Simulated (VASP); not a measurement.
Here is a VASP 6.6.1 calculation.

Contents of INCAR:

```
SYSTEM = TiO2
ALGO = Normal ; EDIFF = 1E-6
ENCUT = 1340 ; GGA = PE
GGA_COMPAT = .False. ; ISIF = 2
ISMEAR = 0 ; LASPH = .True.
LCHARG = .False. ; LDAU = .True.
LDAUJ = 0 0 ; LDAUL = 2 -1
LDAUPRINT = 1 ; LDAUTYPE = 2
LDAUU = 4 0 ; LMAXMIX = 4
LREAL = .False. ; LWAVE = .False.
NBANDS = 33 ; NELM = 200
PREC = Accurate ; SIGMA = 0.05
```

Contents of KPOINTS:

```
k-points
0
Gamma
  6 6 6
  0 0 0
```

POSCAR

```
TiO2
1.0
    2.6403699524     -2.6404433249     -0.0197025433
    2.6403699524      2.6404433249     -0.0197025433
   -2.6045504488      0.0000000000      4.8027412153
Ti O
2 4
Direct
    0.1250069486      0.8749930514      0.2500000000
    0.8749930514      0.1250069486      0.7500000000
    0.3240875128      0.0741107881      0.6481847475
    0.6759124872      0.9258892119      0.3518152525
    0.9258892119      0.6759124872      0.8518152525
    0.0741107881      0.3240875128      0.1481847475
```

Potentials or basis: VASP PAW PBE potentials, release 64 (Ti_sv, O_h).

Command:

```console
$ cat potpaw_PBE.64/Ti_sv/POTCAR potpaw_PBE.64/O_h/POTCAR > POTCAR
$ mpirun -np 1 vasp_std > vasp.out
```

(1) Estimate the band gap on the k mesh.

(2) What does it give for the largest force?

Answers

(1) 2.95 eV (least direct gap 3.20 eV).

(2) 1.849 eV/Å.

Caveat: the cell differs from its parent crystal (atoms shifted along a free coordinate); forces of over 1 eV/Å act on the atoms, so gaps and moduli don't describe the material at rest.

Time and hardware: the PBE+U single point behind this (6 atoms in its input) took 14 min on one MPI rank of Intel Xeon Platinum 8259CL (Skylake/Cascade Lake). The host was shared with other jobs, which can slow a run.
